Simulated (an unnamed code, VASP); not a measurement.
## Two plane-wave programs on HgTe

File INCAR:

```
PREC = Accurate ; ENCUT = 520
EDIFF = 1E-6 ; ISMEAR = 0
SIGMA = 0.15 ; LREAL = False
LASPH = True ; NELM = 80
ALGO = Normal ; ISIF = 2
LWAVE = False ; LCHARG = True
GGA = PS ; LELF = True
LVHAR = True ; NBANDS = 26
```

File KPOINTS:

```
regular mesh
0
Gamma
  12 12 8
```

Contents of POSCAR:

```
HgTe
1.0
    2.9995453784     -3.0001352822      0.0000000000
    2.9995453784      3.0001352822      0.0000000000
    0.0000000000      0.0000000000      6.0086701413
Hg Te
2 2
Direct
    0.2524686033      0.7475313967      0.7500000000
    0.7528321335      0.2471678665      0.2500000000
    0.7457002287      0.2542997713      0.7500000000
    0.2459668137      0.7540331863      0.2500000000
```

Input for the unnamed code:

```yaml
crystal:
  lattice:
    - [2.9995453784, -3.0001352822, 0.0]
    - [2.9995453784, 3.0001352822, 0.0]
    - [0.0, 0.0, 6.0086701413]
  atoms:
    - { symbol: Hg, position: [0.2524686033, 0.7475313967, 0.75] }
    - { symbol: Hg, position: [0.7528321335, 0.2471678665, 0.25] }
    - { symbol: Te, position: [0.7457002287, 0.2542997713, 0.75] }
    - { symbol: Te, position: [0.2459668137, 0.7540331863, 0.25] }
basis:
  ecutwfc: 420
kpoints:
  mp_grid: { grid: [12, 12, 8] }
hamiltonian:
  xc: pbesol
scf:
  occupations: { method: gaussian, width: 0.15 }
output:
  forces: true
  stress: true
  eigenvalues: true
```

Change from the starting cell: mode 7 (91.4 1/cm) frozen in, largest displacement +0.025 Å.

Alike in both runs: task single point; functional PBEsol; k mesh 12 × 12 × 8; occupations gaussian, width 0.15 eV; no spin polarisation.

```csv
,VASP,unnamed code
version,VASP 6.6.1,unnamed code
potentials or method,"VASP PAW PBE potentials, release 64 (Hg, Te), cutoff 520 eV","scalar-relativistic, plane waves, PAW"
valence electrons in the cell,36,72
```

The unnamed code gave:

| Item | Value |
| --- | --- |
| gap on the k mesh at the Fermi level (eV) | none |
| pressure (GPa) | 0.1 |
| traceless stress, the component that is largest in VASP (GPa) | 0.10 |
| rms of the force components (eV/Å) | 0.058 |

Q: Which values does VASP return?

A: gap on the k mesh at the Fermi level (eV): none; pressure (GPa): 0.3; traceless stress, the component that is largest in VASP (GPa): 0.10; rms of the force components (eV/Å): 0.059.

VASP's potentials were made for PBE, not for PBEsol. Atom by atom the forces differ by 0.001 eV/Å (rms over components). A gap of «none» marks a metal or a gap that the smearing closes. With one functional, cell and mesh, what is left measures potentials, basis and numerics. VASP's potentials hold 36 valence electrons a cell and the unnamed code's 72, so a difference there can come from the potentials and not from the codes.

Neither program's run includes spin-orbit coupling.

Cost of the runs:

- unnamed code: 19 s of wall time on 2 threads of an Intel Xeon 6975P-C (Granite Rapids), started by `dft run input.yaml --threads 2 --pin off --max-ram 5120MiB --backend cpu --events-out ev --progress --plain --runs-dir out`.

Each time is that of a single run on a host shared with other jobs, which can slow it. A time includes anything else that the run computed. The unnamed code was a development build.
